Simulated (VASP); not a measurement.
Cd, 2 atoms in the cell. Symmetry: Fd-3m, No. 227, cubic system. Conventional cell: a = 7.076 Å, b = 7.076 Å, c = 7.076 Å, α = 90.00°, β = 90.00°, γ = 90.00°. Within 4.0 Å of Cd (site symmetry -43m) lie 4 Cd at 3.06 Å. This isn't the form of Cd at room conditions, which is hcp.

```yaml
Program: VASP 6.6.1
Task: single point
Functional: BLYP
Potentials_or_basis: VASP PAW PBE potentials, release 64 (Cd)
Cutoff: 520 eV
k_mesh: 9 × 9 × 9
Occupations: fermi-dirac, width 0.1 eV
Spin: no spin polarisation
Dipole_correction: no
Further_INCAR_settings: ALGO = Normal; EDIFF = 1e-06; NBANDS = 19
```

Potentials or basis: VASP PAW PBE potentials, release 64 (Cd).

Launch:

```sh
$ cat potpaw_PBE.64/Cd/POTCAR > POTCAR
$ mpirun -np 1 vasp_std > vasp.out
```

Hardware: 1 thread of Intel Xeon 8481C, on a shared host.

Task: How long does it take, and how much memory?

Result: Wall time 55 s on 1 thread of Intel Xeon 8481C, with other jobs on the host, peak memory 0.25 GiB. Counts: scf iterations 11, k points 35.
